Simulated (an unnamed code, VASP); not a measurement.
Two plane-wave programs on SiO2

The input INCAR:

```
SYSTEM = SiO2
PREC = Accurate
ENCUT = 520
EDIFF = 1E-6
ISMEAR = -1
SIGMA = 0.05
LREAL = .False.
LASPH = .True.
NELM = 60
ALGO = Normal
ISIF = 2
LWAVE = .False.
LCHARG = .False.
GGA = PE
NBANDS = 44
```

KPOINTS

```
Automatic mesh
0
Gamma
  4 4 4
  0 0 0
```

The input POSCAR:

```
SiO2
1.0
   -2.6233364600      4.7767535050      4.4416747250
    2.6233364600     -4.7767535050      4.4416747250
    2.6233364600      4.7767535050     -4.4416747250
Si O
4 8
Direct
    0.2603409800      0.8449448900      0.4153960900
    0.0704512000      0.1550551100      0.9153960900
    0.7396590200      0.1550551100      0.5846039100
    0.9295488000      0.8449448900      0.0846039100
    0.5000000000      0.0000000000      0.5000000000
    0.0000000000      0.0000000000      0.0000000000
    0.7931754100      0.0000000000      0.2931754100
    0.2068245900      0.5000000000      0.2068245900
    0.2068245900      0.0000000000      0.7068245900
    0.7931754100      0.5000000000      0.7931754100
    0.8693111300      0.1193111300      0.7500000000
    0.1306888700      0.8806888700      0.2500000000
```

input.yaml

```yaml
crystal:
  lattice:
    - [-2.62333646, 4.776753505, 4.441674725]
    - [2.62333646, -4.776753505, 4.441674725]
    - [2.62333646, 4.776753505, -4.441674725]
  atoms:
    - { symbol: Si, position: [0.26034098, 0.84494489, 0.41539609] }
    - { symbol: Si, position: [0.0704512, 0.15505511, 0.91539609] }
    - { symbol: Si, position: [0.73965902, 0.15505511, 0.58460391] }
    - { symbol: Si, position: [0.9295488, 0.84494489, 0.08460391] }
    - { symbol: O, position: [0.5, 0.0, 0.5] }
    - { symbol: O, position: [0.0, 0.0, 0.0] }
    - { symbol: O, position: [0.79317541, 0.0, 0.29317541] }
    - { symbol: O, position: [0.20682459, 0.5, 0.20682459] }
    - { symbol: O, position: [0.20682459, 0.0, 0.70682459] }
    - { symbol: O, position: [0.79317541, 0.5, 0.79317541] }
    - { symbol: O, position: [0.86931113, 0.11931113, 0.75] }
    - { symbol: O, position: [0.13068887, 0.88068887, 0.25] }
hamiltonian:
  xc: pbe
  pseudopotentials: { kind: paw }
kpoints:
  mp_grid: { grid: [4, 4, 4] }
scf:
  occupations: { method: fermi_dirac, width: 0.05 }
output:
  forces: true
  stress: true
  eigenvalues: true
```

Alike in both runs: task single point; functional PBE; k mesh 4 × 4 × 4; occupations fermi-dirac, width 0.05 eV; no spin polarisation.

```csv
,VASP,unnamed code
version,VASP 6.6.1,unnamed code
potentials or method,"VASP PAW PBE potentials, release 64 (Si, O)",unnamed-code PAW
plane-wave cutoff (eV),520,420
valence electrons in the cell,64,64
```

The unnamed code gave:

```
gap on the k mesh at the Fermi level (eV)                     : 5.49
least direct gap on the mesh (eV)                             : 5.49
pressure (GPa)                                                : 3.4
traceless stress, the component that is largest in VASP (GPa) : -0.05
rms of the force components (eV/Å)                            : 0.122
```

**Question.** Estimate VASP's values.

**Answer.** gap on the k mesh at the Fermi level (eV): 5.49; least direct gap on the mesh (eV): 5.49; pressure (GPa): 3.5; traceless stress, the component that is largest in VASP (GPa): -0.08; rms of the force components (eV/Å): 0.114.

Atom by atom the forces differ by 0.017 eV/Å (rms over components).

Cost of the runs:

- unnamed code: 5.9 s of wall time on 4 threads of an Arm Neoverse N1, started by `dft run input.yaml --threads 4 --pin off --max-ram 11264MiB --backend cpu --events-out ev --progress --plain --runs-dir out`.

Each time is that of a single run on a shared host, so it is rough. A time includes anything else that the run computed. The unnamed code was a development build.
